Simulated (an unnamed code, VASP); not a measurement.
SiC in VASP and in the unnamed code

The input INCAR:

```
SYSTEM = SiC
ALGO = Normal
EDIFF = 1E-7
EDIFFG = -0.002
ENCUT = 520
GGA = PS
GGA_COMPAT = .False.
IBRION = 2
ISIF = 2
ISMEAR = 0
LASPH = .True.
LCHARG = .False.
LREAL = .False.
LWAVE = .False.
NELM = 120
NELMIN = 4
NSW = 60
PREC = Accurate
SIGMA = 0.02
```

The input KPOINTS:

```
k-points
0
Gamma
  10 10 10
  0 0 0
```

The input POSCAR:

```
SiC
1.0
    0.0000000000      2.1842326346      2.1566458813
    2.1842326346      0.0000000000      2.1566458813
    2.1842326346      2.1842326346      0.0000000000
Si C
1 1
Direct
    0.0000000000      0.0000000000      0.0000000000
    0.2500000000      0.2500000000      0.2500000000
```

Input for the unnamed code:

```yaml
crystal:
  lattice:
    - [0.0, 2.1842326346, 2.1566458813]
    - [2.1842326346, 0.0, 2.1566458813]
    - [2.1842326346, 2.1842326346, 0.0]
  atoms:
    - { symbol: Si, position: [0.0, 0.0, 0.0] }
    - { symbol: C, position: [0.25, 0.25, 0.25] }
basis:
  ecutwfc: 420
kpoints:
  mp_grid: { grid: [10, 10, 10] }
hamiltonian:
  xc: pbesol
scf:
  occupations: { method: gaussian, width: 0.02 }
output:
  forces: true
  stress: true
  eigenvalues: true
relax:
  adjacent_minimum: "off"
  f_tol: 0.002
  max_steps: 40
```

Change from the starting cell: strained cell.

Alike in both runs: task relaxation of the atoms; functional PBEsol; k mesh 10 × 10 × 10; occupations gaussian, width 0.02 eV; no spin polarisation.

|  | VASP | unnamed code |
| --- | --- | --- |
| version | VASP 6.6.1 | unnamed code |
| potentials or method | VASP PAW PBE potentials, release 64 (Si, C) | scalar-relativistic, plane waves, PAW |
| plane-wave cutoff (eV) | 520 | 420 |
| valence electrons in the cell | 8 | 8 |

```tsv
	VASP	unnamed code	unnamed code less VASP
gap on the k mesh at the Fermi level, each at its own relaxed structure (eV)	1.10	1.11	+0.010
```

VASP's potentials were made for PBE, not for PBEsol. The unnamed code's warnings: stress scf threshold loose.

Noted on VASP's run: the relaxation stopped at its first step, so nothing moved.

How long it took:

- unnamed code: 0.68 s of wall time on 4 threads of an Intel Xeon 6975P-C (Granite Rapids), started by `dft run input.yaml --threads 4 --pin off --max-ram 8192MiB --backend cpu --events-out ev --progress --plain --runs-dir out`.

Each run was timed once on a host shared with other jobs, which can slow it. The unnamed code's time covers its whole relaxation. The unnamed code was a development build. These times show the scale of the cost.
